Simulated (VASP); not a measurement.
# SiF5 (P6/mmm) in VASP: a series of runs, part 2 of 2

VASP 6.6.1. The steps go on from the part before.

### 3 Single point, PBE

This run uses another cell than the first one, of 9.62 Å³/atom.

The input, INCAR:

```
SYSTEM = SiF5
PREC = Accurate ; ENCUT = 600
EDIFF = 1E-6 ; ISMEAR = 0
SIGMA = 0.2 ; LREAL = .FALSE.
LASPH = .TRUE. ; NELM = 120
ALGO = Normal ; ISIF = 2
LWAVE = .FALSE. ; LCHARG = .FALSE.
GGA = PE ; NBANDS = 28
GGA_COMPAT = .FALSE.
```

The input, KPOINTS:

```
regular mesh
0
G
  5 5 3
  0 0 0
```

The input, POSCAR:

```
SiF5
1.0
    4.1517646457      0.0000000000      0.0000000000
   -2.0758823229      3.5955336537      0.0000000000
    0.0000000000      0.0000000000      3.8667320524
Si F
1 5
Direct
    0.0000000000      0.0000000000      0.5000000000
    0.3333333333      0.6666666667      0.7501837865
    0.6666666667      0.3333333333      0.7501837865
    0.6666666667      0.3333333333      0.2498162135
    0.3333333333      0.6666666667      0.2498162135
    0.0000000000      0.0000000000      0.0000000000
```

Potentials or basis: VASP PAW PBE potentials, release 64 (Si, F).

Started as:

```sh
> cat potpaw_PBE.64/Si/POTCAR potpaw_PBE.64/F/POTCAR > POTCAR
> mpirun -np 1 vasp_std > vasp.out
```

OUTCAR:

```text
SYSTEM = SiF5
   PREC = Accurate
   ENCUT = 600
   EDIFF = 1E-6
   ISMEAR = 0
   LREAL = .FALSE.
   LASPH = .TRUE.
   NELM = 120
   ISIF = 2
   GGA = PE

 ion  position               nearest neighbor table
   1  0.000  0.000  0.500-   6 1.93   6 1.93
   2  0.333  0.667  0.750-
   3  0.667  0.333  0.750-
   4  0.667  0.333  0.250-
   5  0.333  0.667  0.250-
   6  0.000  0.000  0.000-   1 1.93   1 1.93

  LATTYP: Found a hexagonal cell.
 ALAT       =     4.1517646457
 C/A-ratio  =     0.9313466399

  Lattice vectors:

 A1 = (   4.1517646457,   0.0000000000,   0.0000000000)
 A2 = (  -2.0758823229,   3.5955336537,   0.0000000000)
 A3 = (   0.0000000000,   0.0000000000,   3.8667320524)

Analysis of symmetry for initial positions (statically):
=====================================================================
 Subroutine PRICEL returns:
 Original cell was already a primitive cell.

[... 159 lines left out ...]
  free energy    TOTEN  =       -18.33452207 eV

  energy without entropy =      -18.27240424  energy(sigma->0) =      -18.30346315

 E-fermi :   1.8025     XC(G=0): -10.9772

 val. band max:        1.7723120585   @ k =   0.2000  -0.0000   0.3333
 cond. band min:       1.8153066168   @ k =   0.0000   0.0000   0.3333
 fundamental gap:      0.0429945583
 Fermi energy:         1.8024747315

 k-point     1 :       0.0000    0.0000    0.0000
  band No.  band energies     occupation
      1     -21.7482      2.00000
      2     -20.4925      2.00000
      3     -19.8059      2.00000
      4     -18.3118      2.00000
      5     -17.4436      2.00000
      6      -5.1885      2.00000
[... 299 lines left out ...]
     27      16.5686      0.00000
     28      17.0554      0.00000

------------------------ aborting loop because EDIFF is reached ----------------------------------------

  FORCE on cell =-STRESS in cart. coord.  units (eV):
  Direction    XX          YY          ZZ          XY          YZ          ZX
  --------------------------------------------------------------------------------------
  -------------------------------------------------------------------------------------
  Total       -0.2391435     -0.2391435     -0.1591228      0.0000000     -0.0000000      0.0000000
  in kB       -6.6378728     -6.6378728     -4.4167514      0.0000000     -0.0000000      0.0000000
  external PRESSURE =      -5.8974990 kB  Pullay stress =       0.0000000 kB

 VOLUME and BASIS-vectors are now :
 -----------------------------------------------------------------------------
  energy-cutoff  :      600.00
  volume of cell :       57.72
      direct lattice vectors                 reciprocal lattice vectors
     4.151764646  0.000000000  0.000000000     0.240861437  0.139061416  0.000000000
    -2.075882323  3.595533654  0.000000000     0.000000000  0.278122831  0.000000000
     0.000000000  0.000000000  3.866732052     0.000000000  0.000000000  0.258616316

 POSITION                                       TOTAL-FORCE (eV/Angst)
 -----------------------------------------------------------------------------------
      0.00000      0.00000      1.93337        -0.000000     -0.000000     -0.000000
     -0.00000      2.39702      2.90076         0.000000     -0.000000      0.006007
      2.07588      1.19851      2.90076        -0.000000      0.000000      0.006007
      2.07588      1.19851      0.96597        -0.000000      0.000000     -0.006007
     -0.00000      2.39702      0.96597         0.000000      0.000000     -0.006007
      0.00000      0.00000      0.00000        -0.000000     -0.000000     -0.000000
 -----------------------------------------------------------------------------------
    total drift:                                0.000000      0.000000      0.000000

  FREE ENERGIE OF THE ION-ELECTRON SYSTEM (eV)
  ---------------------------------------------------
  free  energy   TOTEN  =       -18.3345220688 eV

  energy  without entropy=      -18.2724042402  energy(sigma->0) =      -18.30346315
```

OSZICAR:

```text
N       E                     dE             d eps       ncg     rms          rms(c)
DAV:   1     0.229280110429E+03    0.22928E+03   -0.24052E+04   560   0.150E+03
DAV:   2    -0.118607643656E+02   -0.24114E+03   -0.23454E+03   716   0.328E+02
DAV:   3    -0.219939949044E+02   -0.10133E+02   -0.10060E+02   648   0.631E+01
DAV:   4    -0.220575353230E+02   -0.63540E-01   -0.63518E-01   652   0.560E+00
DAV:   5    -0.220578490999E+02   -0.31378E-03   -0.31375E-03   624   0.407E-01    0.104E+01
DAV:   6    -0.186056199213E+02    0.34522E+01   -0.12724E+01   604   0.189E+01    0.498E+00
DAV:   7    -0.184094866790E+02    0.19613E+00   -0.91909E-01   620   0.672E+00    0.230E+00
DAV:   8    -0.183407695633E+02    0.68717E-01   -0.11766E-01   612   0.255E+00    0.931E-01
DAV:   9    -0.183345152243E+02    0.62543E-02   -0.37239E-02   664   0.136E+00    0.217E-01
DAV:  10    -0.183344438544E+02    0.71370E-04   -0.34331E-03   604   0.467E-01    0.133E-01
DAV:  11    -0.183345153813E+02   -0.71527E-04   -0.48799E-04   616   0.226E-01    0.269E-02
DAV:  12    -0.183345219116E+02   -0.65303E-05   -0.39328E-05   620   0.553E-02    0.117E-02
DAV:  13    -0.183345220688E+02   -0.15712E-06   -0.97828E-06   608   0.209E-02
   1 F= -.18334522E+02 E0= -.18303463E+02  d E =-.621178E-01
```

Wall time 18 s (1 thread of Intel Xeon 8481C, shared host); peak memory 0.19 GiB.

What came out:

```
Free energy            : -18.3345 eV
Pressure               : -0.6 GPa
Largest force          : 0.006 eV/Å
Band gap on the k mesh : zero (an odd number of electrons rules out a gap without spin polarisation)
```

Forces on the atoms (eV/Å):
```
Si   0.000  0.000  0.000
F    0.000  0.000  0.006
F    0.000  0.000  0.006
F    0.000  0.000 -0.006
F    0.000  0.000 -0.006
F    0.000  0.000  0.000
```

Caveat: the k points lie up to 0.54 Å⁻¹ apart, too coarse for converged energies and pressures of a metal; an odd number of electrons without spin polarisation forces a metal; a magnetic or distorted state may lie lower.

### 4 Relaxation of cell and atoms, PBE

This run uses another cell than the first one, of 13.69 Å³/atom.

The input, INCAR:

```
SYSTEM = SiF5
PREC = Accurate
ENCUT = 600
EDIFF = 1E-7
ISMEAR = 0
SIGMA = 0.2
LREAL = .False.
LASPH = .True.
NELM = 120
ALGO = Normal
ISIF = 3
LWAVE = .False.
LCHARG = .False.
GGA = PE
IBRION = 2
NSW = 36
EDIFFG = -0.08
GGA_COMPAT = .False.
NELMIN = 4
```

The input, KPOINTS:

```
Automatic mesh
0
Gamma
  5 5 3
  0 0 0
```

The input, POSCAR:

```
SiF5
1.0
    4.1431998000      0.0000000000      0.0000000000
   -2.0715999000      3.5881162800      0.0000000000
    0.0000000000      0.0000000000      5.5251673100
Si F
1 5
Direct
    0.0000000000      0.0000000000      0.5000000000
    0.3333333300      0.6666666700      0.7948682200
    0.6666666700      0.3333333300      0.7948682200
    0.6666666700      0.3333333300      0.2051317800
    0.3333333300      0.6666666700      0.2051317800
    0.0000000000      0.0000000000      0.0000000000
```

Started as:

```sh
> cat potpaw_PBE.64/Si/POTCAR potpaw_PBE.64/F/POTCAR > POTCAR
> mpirun -np 1 vasp_std > vasp.out
```

Run time: 4.5 min. Hardware: 1 thread of Intel Xeon 8481C, shared host; peak memory 0.25 GiB.

It converged, with:

```yaml
Free_energy: -18.3953 eV
Relaxed_volume: 9.57 Å³/atom
Relaxed_cell: a = 4.140 Å, b = 4.140 Å, c = 3.868 Å, α = 90.00°, β = 90.00°, γ = 120.00°
Space_group_after_relaxing_to_0.1_Å: P6/mmm (No. 191)
Energy_gained_by_relaxing: 735.8 meV/atom
Ionic_steps: 13
Pressure_after_relaxing: -0.2 GPa
Largest_force_after_relaxing: 0.012 eV/Å
Band_gap_on_the_k_mesh: zero (an odd number of electrons rules out a gap without spin polarisation)
```

Forces in eV/Å, atoms in the order of the input:
```
Si   0.000  0.000  0.000
F    0.000  0.000 -0.012
F    0.000  0.000 -0.012
F    0.000  0.000  0.012
F    0.000  0.000  0.012
F    0.000  0.000  0.000
```

Stress tensor (GPa, compression positive):
```
-0.24  0.00  0.00
 0.00 -0.24  0.00
 0.00  0.00 -0.14
```

The path:
```csv
step,energy change (eV),largest force (eV/Å),pressure (GPa),volume (Å³)
1,0.0000,1.4625,-8.51,82.14
2,-0.9689,1.4311,-7.69,73.75
3,-3.7485,0.3337,5.91,51.51
4,-2.9964,3.5776,35.55,45.98
5,-3.7634,0.2264,7.58,50.98
6,-3.1178,4.7303,30.48,49.99
7,-3.9618,1.0262,10.95,50.71
8,-4.3575,0.2091,2.26,55.11
9,-4.3949,0.2727,-2.17,59.03
10,-4.4109,0.1246,-1.22,57.75
11,-4.4113,0.0990,-1.01,57.53
12,-4.4112,0.0776,0.66,57.32
13,-4.4148,0.0124,-0.20,57.43
```

Final structure:
```cif
data_structure
_symmetry_space_group_name_H-M 'P 1'
_symmetry_Int_Tables_number 1
_cell_length_a 4.1404
_cell_length_b 4.1404
_cell_length_c 3.8682
_cell_angle_alpha 90.000
_cell_angle_beta 90.000
_cell_angle_gamma 120.000
_cell_volume 57.43
loop_
_atom_site_label
_atom_site_type_symbol
_atom_site_fract_x
_atom_site_fract_y
_atom_site_fract_z
_atom_site_occupancy
Si1 Si 0.00000 0.00000 0.50000 1
F1 F 0.33333 0.66667 0.75021 1
F2 F 0.66667 0.33333 0.75021 1
F3 F 0.66667 0.33333 0.24979 1
F4 F 0.33333 0.66667 0.24979 1
F5 F 0.00000 0.00000 0.00000 1
```

Levels at points of the mesh, in eV from the Fermi level:
```csv
k point,band 15,band 16,band 17,band 18,band 19,band 20,band 21,band 22,band 23
"(0.00, 0.00, 0.00)",-1.98,-1.58,-1.58,-0.66,-0.66,1.51,1.76,5.30,5.30
```

Caveat: the k points lie up to 0.54 Å⁻¹ apart in the final cell, too coarse for converged energies and pressures of a metal; the volume moved by over 15 % at a fixed basis, so the end points are rough; an odd number of electrons without spin polarisation forces a metal; a magnetic or distorted state may lie lower.

### 5 Summary

```csv
task,cell,k mesh,gap on the mesh (eV),pressure (GPa),largest force (eV/Å)
single point,"a = 4.160, b = 4.160, c = 5.469 Å, angles 90.0, 90.0, 120.0°, 6 atoms, atomic positions A",4 × 4 × 3,none,-0.5,-
single point,"a = 4.152, b = 4.152, c = 3.867 Å, angles 90.0, 90.0, 120.0°, 6 atoms, atomic positions B",5 × 5 × 3,none,-0.6,0.01
relaxation of cell and atoms,"relaxed from a = 4.143, b = 4.143, c = 5.525 Å, angles 90.0, 90.0, 120.0°, 6 atoms, atomic positions C",5 × 5 × 3,none,-0.2,0.01
```

Alike in all rows: level PBE; potentials or basis VASP PAW PBE potentials, release 64 (Si, F); no spin polarisation; cutoff (eV) 600; smearing gaussian 0.2 eV.

Caveats: all runs use coarse meshes; an odd number of electrons without spin polarisation forces a metal; a magnetic or distorted state may lie lower; the volume moved by over 15 % at a fixed basis, so the end points are rough (at least some runs).

Total energies depend on the potentials used, so only differences within one code and one set of settings carry meaning.

The gap in the log of VASP goes by the Fermi energy; the results here count the filled bands.